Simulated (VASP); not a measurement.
# LuB2Os2 (P1) in VASP: single point with PBE

Aim: the single point of LuB2Os2 with PBE.

Program: VASP 6.6.1. These are calculated values, not measurements. Logs are shortened: lines on timing, memory, paths and dates and some standing lists are left out, and cuts for length are marked.

**1. The cell of the first run**

The typed cell holds 5 atoms: a = 3.835 Å, b = 3.835 Å, c = 5.216 Å, α = 68.43°, β = 68.43°, γ = 90.00°.

**2. Single point, PBE**

Input file INCAR:

```
SYSTEM = LuB2Os2
ALGO = Normal ; EDIFF = 1E-6
ENCUT = 520 ; GGA = PE
ISIF = 2 ; ISMEAR = 1
LASPH = .True. ; LCHARG = .True.
LELF = .True. ; LREAL = .False.
LVHAR = .True. ; LWAVE = .False.
NBANDS = 32 ; NELM = 80
PREC = Accurate ; SIGMA = 0.15
```

Input file KPOINTS:

```
k-points
0
Gamma
  4 4 3
  0 0 0
```

Input file POSCAR:

```
LuB2Os2
1.0
    0.0000000000      3.8350800000      0.0000000000
    3.8350800000      0.0000000000      0.0000000000
    1.9175400000      1.9175400000     -4.4559980000
Os Lu B
2 1 2
Direct
    0.7346382812      0.2382254294      0.5141083995
    0.2667006133      0.7670231620      0.4961611293
    0.0121684658      0.0025045214     -0.0423516797
    0.4000488309      0.4629471277      0.2339850691
    0.6146970574      0.6434114519      0.7459983151
```

Potentials or basis: VASP PAW PBE potentials, release 64 (Os, Lu, B).

On the command line:

```console
> cat potpaw_PBE.64/Os/POTCAR potpaw_PBE.64/Lu/POTCAR potpaw_PBE.64/B/POTCAR > POTCAR
> mpirun -np 1 vasp_std > vasp.out
```

OUTCAR:

```text
SYSTEM = LuB2Os2
   EDIFF = 1E-6
   ENCUT = 520
   GGA = PE
   ISIF = 2
   ISMEAR = 1
   LASPH = .True.
   LREAL = .False.
   NELM = 80
   PREC = Accurate

 ion  position               nearest neighbor table
   1  0.735  0.238  0.514-   5 2.11   4 2.23   5 2.25   4 2.39   2 2.60   2 2.71   2 2.72   3 2.75
                             3 2.76   2 2.83   3 3.10   3 3.17
   2  0.267  0.767  0.496-   4 2.04   5 2.13   5 2.31   4 2.46   1 2.60   1 2.71   1 2.72   3 2.73
                             1 2.83   3 2.90   3 3.02   3 3.13
   3  0.012  0.003  0.958-   4 2.68   2 2.73   1 2.75   1 2.76   5 2.77   5 2.79   4 2.82   2 2.90
                             5 2.95   5 2.97   2 3.02   1 3.10   2 3.13   1 3.17
   4  0.400  0.463  0.234-   2 2.04   1 2.23   1 2.39   2 2.46   3 2.68   3 2.82
   5  0.615  0.643  0.746-   1 2.11   2 2.13   1 2.25   2 2.31   3 2.77   3 2.79   3 2.95   3 2.97

  LATTYP: Found a body centered tetragonal cell.
 ALAT       =     3.8350800000
 C/A-ratio  =     2.3238096728

  Lattice vectors:

 A1 = (  -1.9175400000,   1.9175400000,   4.4559980000)
 A2 = (   1.9175400000,  -1.9175400000,   4.4559980000)
 A3 = (   1.9175400000,   1.9175400000,  -4.4559980000)

Analysis of symmetry for initial positions (statically):
=====================================================================
 Subroutine PRICEL returns:
 Original cell was already a primitive cell.

 Routine SETGRP: Setting up the symmetry group for a
 body centered tetragonal supercell.

 Subroutine GETGRP returns: Found  1 space group operations
 (whereof  1 operations were pure point group operations)
 out of a pool of 16 trial point group operations.

The static configuration has the point symmetry C_1 .

Analysis of symmetry for dynamics (positions and initial velocities):
=====================================================================
 Subroutine PRICEL returns:
 Original cell was already a primitive cell.

 Routine SETGRP: Setting up the symmetry group for a
 body centered tetragonal supercell.

 Subroutine GETGRP returns: Found  1 space group operations
 (whereof  1 operations were pure point group operations)
 out of a pool of 16 trial point group operations.

The dynamic configuration has the point symmetry C_1 .

 Subroutine INISYM returns: Found  1 space group operations
 (whereof  1 operations are pure point group operations),
 and found     1 'primitive' translations

----------------------------------------------------------------------------------------

                                     Primitive cell

  volume of cell :      65.5381

  direct lattice vectors                    reciprocal lattice vectors
     0.000000000  3.835080000  0.000000000     0.000000000  0.260750754  0.112208309
     3.835080000  0.000000000  0.000000000     0.260750754  0.000000000  0.112208309
     1.917540000  1.917540000 -4.455998000     0.000000000  0.000000000 -0.224416618

  length of vectors
     3.835080000  3.835080000  5.216304964     0.283869090  0.283869090  0.224416618

  position of ions in fractional coordinates (direct lattice)
     0.734638281  0.238225429  0.514108400
     0.266700613  0.767023162  0.496161129
     0.012168466  0.002504521  0.957648320
     0.400048831  0.462947128  0.233985069
     0.614697057  0.643411452  0.745998315

  ion indices of the primitive-cell ions
   primitive index   ion index
                 1           1
                 2           2
                 3           3
                 4           4
                 5           5

----------------------------------------------------------------------------------------

 KPOINTS: k-points

Automatic generation of k-mesh.
 Grid dimensions read from file:
 generate k-points for:    4    4    3

 Generating k-lattice:

  Cartesian coordinates                     Fractional coordinates (reciprocal lattice)
     0.000000000  0.065187688  0.028052077     0.250000000  0.000000000 -0.000000000
     0.065187688  0.000000000  0.028052077     0.000000000  0.250000000 -0.000000000
     0.000000000  0.000000000 -0.074805539     0.000000000  0.000000000  0.333333333

  Length of vectors
     0.070967272  0.070967272  0.074805539

  Shift w.r.t. Gamma in fractional coordinates (k-lattice)
     0.000000000  0.000000000  0.000000000

 -----------------------------------------------------------------------------
|                                                                             |
|           W    W    AA    RRRRR   N    N  II  N    N   GGGG   !!!           |
|           W    W   A  A   R    R  NN   N  II  NN   N  G    G  !!!           |
|           W    W  A    A  R    R  N N  N  II  N N  N  G       !!!           |
|           W WW W  AAAAAA  RRRRR   N  N N  II  N  N N  G  GGG   !            |
|           WW  WW  A    A  R   R   N   NN  II  N   NN  G    G                |
|           W    W  A    A  R    R  N    N  II  N    N   GGGG   !!!           |
|                                                                             |
|     Your reciprocal lattice and k-lattice belong to different lattice       |
|     classes:                                                                |
|                                                                             |
|        The reciprocal lattice is body-centered tetragonal,                  |
|        whereas your k-lattice is base-centered monoclinic.                  |
|                                                                             |
|     Results are often still useful ...                                      |
|                                                                             |
 -----------------------------------------------------------------------------

 WARNING: IBZKPT: internal override: KBLOWUP is changed to .FALSE.
      ... skipping the blow-up phase ...

 Subroutine IBZKPT returns following result:
 ===========================================

 Found     26 irreducible k-points:

 Following reciprocal coordinates:
            Coordinates               Weight
  0.000000  0.000000  0.000000      1.000000
  0.250000  0.000000 -0.000000      2.000000
  0.500000  0.000000 -0.000000      1.000000
  0.000000  0.250000 -0.000000      2.000000
  0.250000  0.250000 -0.000000      2.000000
  0.500000  0.250000 -0.000000      2.000000
[... 16 lines left out ...]
  0.000000 -0.250000  0.333333      2.000000
  0.250000 -0.250000  0.333333      2.000000
 [... further k-points ...]
   k-points           NKPTS =     26   k-points in BZ     NKDIM =     26   number of bands    NBANDS=     32
   number of dos      NEDOS =    301   number of ions     NIONS =      5
   total plane-waves  NPLWV =  36000
   dimension x,y,z NGX =    30 NGY =   30 NGZ =   40
   dimension x,y,z NGXF=    60 NGYF=   60 NGZF=   80
   ions per type =               2   1   2
   NGX,Y,Z   is equivalent  to a cutoff of  13.00, 13.00, 12.75 a.u.
   NGXF,Y,Z  is equivalent  to a cutoff of  26.01, 26.01, 25.50 a.u.
 SYSTEM =  LuB2Os2
   PREC   = accura    normal or accurate (medium, high low for compatibility)
   ISTART =      0    job   : 0-new  1-cont  2-samecut
   ICHARG =      2    charge: 1-file 2-atom 10-const
   ISPIN  =      1    spin polarized calculation?
   LNONCOLLINEAR =      F non collinear calculations
   LSORBIT =      F    spin-orbit coupling
   LASPH  =      T    aspherical Exc in radial PAW
   ENCUT  =  520.0 eV  38.22 Ry    6.18 a.u.   7.13  7.13  9.70*2*pi/ulx,y,z
   NELM   =     80;   NELMIN=  2; NELMDL= -5     # of ELM steps
   EDIFF  = 0.1E-05   stopping-criterion for ELM
   LREAL  =      F    real-space projection
   EDIFFG = 0.1E-04   stopping-criterion for IOM
   NSW    =      0    number of steps for IOM
   IBRION =     -1    ionic relax: 0-MD 1-quasi-New 2-CG
   NFREE  =      0    steps in history (QN), initial steepest desc. (CG)
   ISIF   =      2    stress and relaxation
   ISYM   =      2    0-nonsym 1-usesym 2-fastsym
   POTIM  = 0.5000    time-step for ionic-motion
   TEBEG  =    0.0;   TEEND  =   0.0 temperature during run
   PSTRESS=    0.0 pullay stress
   NELECT =      47.0000    total number of electrons
   NUPDOWN=      -1.0000    fix difference up-down
   EMIN   =  10.00;   EMAX   =-10.00  energy-range for DOS
   EFERMI =   0.00;   METHOD = LEGACY
   ISMEAR =     1;   SIGMA  =   0.15  broadening in eV -4-tet -1-fermi 0-gaus
   EFERMI_NEDOS =   21; number of points for ismear=-14 and -15
   IALGO  =     38    algorithm
   IMIX   =      4    mixing-type and parameters
     AMIX     =   0.40;   BMIX     =  1.00
     AMIX_MAG =   1.60;   BMIX_MAG =  1.00
  volume/ion in A,a.u.               =      13.11        88.45
  Fermi-wavevector in a.u.,A,eV,Ry     =   1.465355  2.769119 29.215316  2.147265
  Thomas-Fermi vector in A             =   2.581222
   LORBIT       =      0    0 simple, 1 ext, 2 COOP (PROOUT), +10 PAW based schemes
   GGA     = PE    functional components
   LHFCALC =     F    Hartree Fock is set to
   AEXX    =    0.0000 exact exchange contribution
   IVDW    =     0    specifies the selected vdW correction
   LEPSILON=     F    determine dielectric tensor
   LRPA    =     F    only Hartree local field effects (RPA)
 non-spin polarized calculation
 Methfessel and Paxton  Order N= 1 SIGMA  =   0.15
  energy-cutoff  :      520.00
  volume of cell :       65.54
 maximum number of plane-waves:      1784
 NGX is ok and might be reduce to    30
   NGX = 15   NGY = 15   NGZ = 19

 number of electron      47.0000001 magnetization

 Free energy of the ion-electron system (eV)
  ---------------------------------------------------
  ext. energy  EPLUGINS =         0.00000000
  ---------------------------------------------------
  free energy    TOTEN  =       -41.12378176 eV

  energy without entropy =      -41.12023167  energy(sigma->0) =      -41.12259840

 E-fermi :   6.1019     XC(G=0): -12.7719

 val. band max:        6.0772232716   @ k =   0.2500  -0.2500   0.3333
 cond. band min:       6.1024827571   @ k =   0.2500   0.2500  -0.0000
 fundamental gap:      0.0252594855
 Fermi energy:         6.1019027895

 k-point     1 :       0.0000    0.0000    0.0000
  band No.  band energies     occupation
      1     -49.1683      2.00000
      2     -19.9568      2.00000
      3     -19.9052      2.00000
      4     -19.8854      2.00000
      5      -4.9225      2.00000
      6      -1.8786      2.00000
[... 24 lines left out ...]
     31      11.5371      0.00000
     32      12.1250      0.00000
[... 774 lines left out ...]
      2     -19.9812      2.00000
      3     -19.9467      2.00000
      4     -19.9150      2.00000
      5      -2.9680      2.00000
      6      -1.8053      2.00000
[... 24 lines left out ...]
     31      11.8893      0.00000
     32      13.0370      0.00000

 [... further k-points ...]
[... 5 lines left out ...]
  --------------------------------------------------------------------------------------
  -------------------------------------------------------------------------------------
  Total        3.6984175      2.1440873      5.6002340      0.3768161     -0.6074204     -1.3734669
  in kB       90.4133732     52.4154374    136.9061369      9.2118363    -14.8493034    -33.5764633
  external PRESSURE =      93.2449825 kB  Pullay stress =       0.0000000 kB

 VOLUME and BASIS-vectors are now :
 -----------------------------------------------------------------------------
  energy-cutoff  :      520.00
  volume of cell :       65.54
      direct lattice vectors                 reciprocal lattice vectors
     0.000000000  3.835080000  0.000000000     0.000000000  0.260750754  0.112208309
     3.835080000  0.000000000  0.000000000     0.260750754  0.000000000  0.112208309
     1.917540000  1.917540000 -4.455998000     0.000000000  0.000000000 -0.224416618

 POSITION                                       TOTAL-FORCE (eV/Angst)
 -----------------------------------------------------------------------------------
      1.89944      3.80322     -2.29087         0.959689      0.995444      2.703520
      3.89300      1.97423     -2.21089         1.128794     -1.547203      0.630048
      1.84593      1.88300     -4.26728         0.911897      0.157097     -2.471763
      2.22411      1.98289     -1.04264        -2.212320     -0.573800      0.163933
      3.89802      3.78789     -3.32417        -0.788060      0.968463     -1.025738
 -----------------------------------------------------------------------------------
    total drift:                                0.000299     -0.000638     -0.000202

  FREE ENERGIE OF THE ION-ELECTRON SYSTEM (eV)
  ---------------------------------------------------
  free  energy   TOTEN  =       -41.1237817633 eV

  energy  without entropy=      -41.1202316722  energy(sigma->0) =      -41.12259840
```

Run time: 75 s. Hardware: 1 thread of Intel Xeon Platinum 8259CL at 2.50GHz (Skylake/Cascade Lake), shared host; peak memory 0.22 GiB.

What came out:

```yaml
Free_energy: -41.1238 eV
Pressure: 9.3 GPa
Largest_force: 3.037 eV/Å
```

Forces on the atoms (eV/Å):
```
Os   0.960  0.995  2.704
Os   1.129 -1.547  0.630
Lu   0.912  0.157 -2.472
B   -2.212 -0.574  0.164
B   -0.788  0.968 -1.026
```

Stress tensor (GPa, compression positive):
```
 9.04  0.92 -3.36
 0.92  5.24 -1.48
-3.36 -1.48 13.69
```

Levels at points of the mesh, in eV from the Fermi level:
| k point | band 21 | band 22 | band 23 | band 24 | band 25 | band 26 | band 27 | band 28 |
| --- | --- | --- | --- | --- | --- | --- | --- | --- |
| (0.00, 0.00, 0.00) | -0.64 | -0.24 | 0.02 | 0.33 | 0.79 | 1.55 | 3.49 | 4.14 |
| (0.50, 0.00, 0.00) | -2.21 | -1.69 | -1.36 | -0.31 | 0.52 | 2.60 | 3.90 | 4.33 |
| (0.00, 0.50, 0.00) | -1.95 | -1.65 | -1.32 | -0.62 | 0.83 | 2.10 | 4.00 | 4.80 |
| (0.50, 0.50, 0.00) | -1.98 | -1.71 | -0.32 | -0.05 | 0.21 | 0.55 | 3.63 | 4.09 |

Caveat: the k points lie up to 0.47 Å⁻¹ apart; spin-orbit coupling is left out, which moves the levels of the heavy elements; forces of over 1 eV/Å act on the atoms, so gaps and moduli don't describe the material at rest.
